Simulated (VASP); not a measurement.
Here is a VASP 6.6.1 calculation.

The input INCAR:

```
ALGO = Normal
EDIFF = 1E-6
ENCUT = 600
GGA = PS
GGA_COMPAT = F
ISIF = 2
ISMEAR = 0
LASPH = T
LCHARG = F
LREAL = F
LWAVE = F
NBANDS = 18
NELM = 120
PREC = Accurate
SIGMA = 0.1
```

Contents of KPOINTS:

```
k-points
0
Gamma
  1 1 1
```

The input POSCAR:

```
Al2Ru
1.0
   -1.5807629707      1.5969807111      4.2558240651
    1.5463810982     -1.5467208207      4.2245396220
    1.5614469953      1.5274048453     -4.2372475064
Al Ru
2 1
Direct
    0.6367552543      0.6869735162      0.0161113137
    0.3120922035      0.3647170365      0.0264437770
    0.0003896391     -0.0061878737      0.0201273540
```

Potentials or basis: VASP PAW PBE potentials, release 64 (Al, Ru_sv).

The run is started by

```sh
$ cat potpaw_PBE.64/Al/POTCAR potpaw_PBE.64/Ru_sv/POTCAR > POTCAR
$ mpirun -np 1 vasp_gam > vasp.out
```

Estimate the largest force.

3.948 eV/Å.

Predict the pressure.

7.5 GPa.

What does it give for the band gap on the k mesh?

1.14 eV.

Stress tensor (GPa, compression positive):
```
-3.05 -0.71  1.20
-0.71 -3.66 -2.67
 1.20 -2.67 29.31
```

Caveat: the k points lie up to 2.87 Å⁻¹ apart; the PAW data sets were made with another functional, which shifts forces and pressure a little. A k mesh can miss the band edges.

Cost: the PBEsol single point behind this (3 atoms in its input) needed 8.4 s of wall time on one MPI rank of AMD EPYC 7R43 (Zen 3). The host was shared with other jobs, which can slow a run.
